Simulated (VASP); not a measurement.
A run of VASP 6.6.1 is set up as follows.

The input INCAR:

```
SYSTEM = GeSb4Te4
PREC = Accurate ; ENCUT = 600
EDIFF = 1E-6 ; ISMEAR = 0
SIGMA = 0.1 ; LREAL = .FALSE.
LASPH = .TRUE. ; NELM = 80
ALGO = Normal ; ISIF = 3
LWAVE = .FALSE. ; LCHARG = .FALSE.
GGA = PS ; IBRION = 2
NSW = 100 ; EDIFFG = -0.005
```

Contents of KPOINTS:

```
Automatic mesh
0
G
  12 12 2
  0 0 0
```

POSCAR

```
GeSb4Te4
1.0
    4.2666099835      0.0000000000      0.0000000000
   -2.1333049917      3.6949926338      0.0000000000
    0.0000000000      0.0000000000     17.0067072174
Ge Sb Te
1 4 4
Direct
    0.0000000000      0.0000000000      0.0000000000
    0.3333333333      0.6666666667      0.5458633029
    0.6666666667      0.3333333333      0.4541366971
    0.6666666667      0.3333333333      0.7873570398
    0.3333333333      0.6666666667      0.2126429602
    0.3333333333      0.6666666667      0.9032211240
    0.6666666667      0.3333333333      0.0967788760
    0.0000000000      0.0000000000      0.6867444287
    0.0000000000      0.0000000000      0.3132555713
```

Potentials or basis: VASP PAW PBE potentials, release 64 (Ge_d, Sb, Te).

Launch:

```bash
$ cat potpaw_PBE.64/Ge_d/POTCAR potpaw_PBE.64/Sb/POTCAR potpaw_PBE.64/Te/POTCAR > POTCAR
$ mpirun -np 1 vasp_std > vasp.out
```

Problem. What does it give for the band gap on the k mesh?

Solution. Zero (filled and empty bands overlap).

Step by step:
| step | energy change (eV) | largest force (eV/Å) | pressure (GPa) | volume (Å³) |
| --- | --- | --- | --- | --- |
| 1 | 0.0000 | 0.0640 | 0.10 | 268.11 |
| 2 | -0.0003 | 0.0099 | -0.10 | 268.81 |
| 3 | -0.0004 | 0.0245 | -0.04 | 268.63 |
| 4 | -0.0004 | 0.0219 | -0.05 | 268.66 |
| 5 | -0.0005 | 0.0111 | -0.02 | 268.45 |
| 6 | -0.0005 | 0.0091 | 0.01 | 268.24 |
| 7 | -0.0006 | 0.0063 | -0.01 | 268.24 |
| 8 | -0.0006 | 0.0094 | -0.01 | 268.24 |
| 9 | -0.0006 | 0.0061 | 0.04 | 268.08 |
| 10 | -0.0006 | 0.0069 | 0.01 | 268.13 |
| 11 | -0.0006 | 0.0066 | 0.01 | 268.12 |
| 12 | -0.0006 | 0.0061 | 0.01 | 268.10 |
| 13 | -0.0006 | 0.0059 | 0.01 | 268.09 |
| 14 | -0.0006 | 0.0051 | 0.02 | 268.08 |
| 15 | -0.0006 | 0.0098 | 0.02 | 268.04 |
| 16 | -0.0006 | 0.0075 | -0.02 | 268.19 |
| 17 | -0.0006 | 0.0081 | -0.01 | 268.15 |
| 18 | -0.0006 | 0.0037 | 0.00 | 268.10 |

Caveat: the PAW data sets were made with another functional, which shifts forces and pressure a little; spin-orbit coupling is left out, which moves the levels of the heavy elements.

Timing: the PBEsol cell relaxation behind this (9 atoms in its input) took 37 min of wall time on one MPI rank of Intel Xeon 6975P-C (Granite Rapids). The host was shared, so the time is rough.
